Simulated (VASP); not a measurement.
Here is a VASP 6.6.1 calculation.

The input INCAR:

```
SYSTEM = PtSO
PREC = Accurate
ENCUT = 520
EDIFF = 1E-6
ISMEAR = 0
SIGMA = 0.01
LREAL = .False.
LASPH = .True.
NELM = 100
ALGO = Normal
ISIF = 2
LWAVE = .False.
LCHARG = .True.
LDIPOL = .True.
IDIPOL = 3
DIPOL = 0.5 0.5 0.309
GGA = PE
LELF = .True.
LVHAR = .True.
LVACPOTAV = .True.
NBANDS = 18
```

Contents of KPOINTS:

```
regular mesh
0
Gamma
  6 6 1
  0 0 0
```

Contents of POSCAR:

```
PtSO
1.0
    3.3429149168      0.0000000000      0.0000000000
   -1.6714574584      2.8950492407      0.0000000000
    0.0000000000      0.0000000000     29.1078253048
Pt O S
1 1 1
Direct
    0.0000000000      0.0000000000      0.3119033094
    0.3333333333      0.6666666667      0.3450409456
    0.6666666667      0.3333333333      0.2706413587
```

Potentials or basis: VASP PAW PBE potentials, release 64 (Pt, O, S).

Command:

```console
$ cat potpaw_PBE.64/Pt/POTCAR potpaw_PBE.64/O/POTCAR potpaw_PBE.64/S/POTCAR > POTCAR
$ mpirun -np 1 vasp_std > vasp.out
```

**Question.** What does it give for the largest force?

**Answer.** 0.306 eV/Å.

**Question.** Estimate the band gap on the k mesh.

**Answer.** 1.29 eV, indirect (least direct gap 1.63 eV).

Forces in eV/Å, atoms in the order of the input:
```
Pt   0.000  0.000 -0.120
O    0.000  0.000  0.306
S    0.000  0.000 -0.186
```

Caveat: spin-orbit coupling is left out, which moves the levels of the heavy elements.

Time and hardware: the PBE single point behind this (3 atoms in its input) took 72 s of wall time on one MPI rank of Intel Xeon Platinum 8375C (Ice Lake). The host was shared with other jobs, which can slow a run.
